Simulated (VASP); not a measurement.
A run of VASP 6.6.1 is set up as follows.

The input INCAR:

```
SYSTEM = LiTaF6
PREC = Accurate
ENCUT = 750
EDIFF = 1E-6
ISMEAR = 0
SIGMA = 0.01
LREAL = .FALSE.
LASPH = .TRUE.
NELM = 120
ALGO = Normal
ISIF = 2
LWAVE = .FALSE.
LCHARG = .FALSE.
NBANDS = 38
GGA_COMPAT = .FALSE.
```

File KPOINTS:

```
regular mesh
0
G
  4 4 4
  0 0 0
```

The input POSCAR:

```
LiTaF6
1.0
    2.5846680000      1.4922590000      4.5260010000
   -2.5846680000      1.4922590000      4.5260010000
    0.0000000000     -2.9845180000      4.5260010000
Li Ta F
1 1 6
Direct
    0.5000000000      0.5000000000      0.5000000000
    0.0000000000      0.0000000000      0.0000000000
    0.6496710000      0.2453910000      0.8609740000
    0.2453910000      0.8609740000      0.6496710000
    0.8609740000      0.6496710000      0.2453910000
    0.3503290000      0.7546090000      0.1390260000
    0.7546090000      0.1390260000      0.3503290000
    0.1390260000      0.3503290000      0.7546090000
```

Potentials or basis: VASP PAW LDA potentials, release 64 (Li_sv, Ta_pv, F).

Launch:

```console
$ cat potpaw_LDA.64/Li_sv/POTCAR potpaw_LDA.64/Ta_pv/POTCAR potpaw_LDA.64/F/POTCAR > POTCAR
$ mpirun -np 1 vasp_std > vasp.out
```

(1) Predict the pressure.

(2) Estimate the band gap on the k mesh.

(3) What does it give for the largest force?

Results:

(1) -3.6 GPa.

(2) 6.31 eV (least direct gap 6.38 eV).

(3) 0.252 eV/Å.

Caveat: the cell stands under tension; spin-orbit coupling is left out, which moves the levels of the heavy elements.

Run time: the LDA single point behind this (8 atoms in its input) took 1.8 min of wall time on one MPI rank of Intel Xeon 8481C. The host was shared with other jobs, which can slow a run.
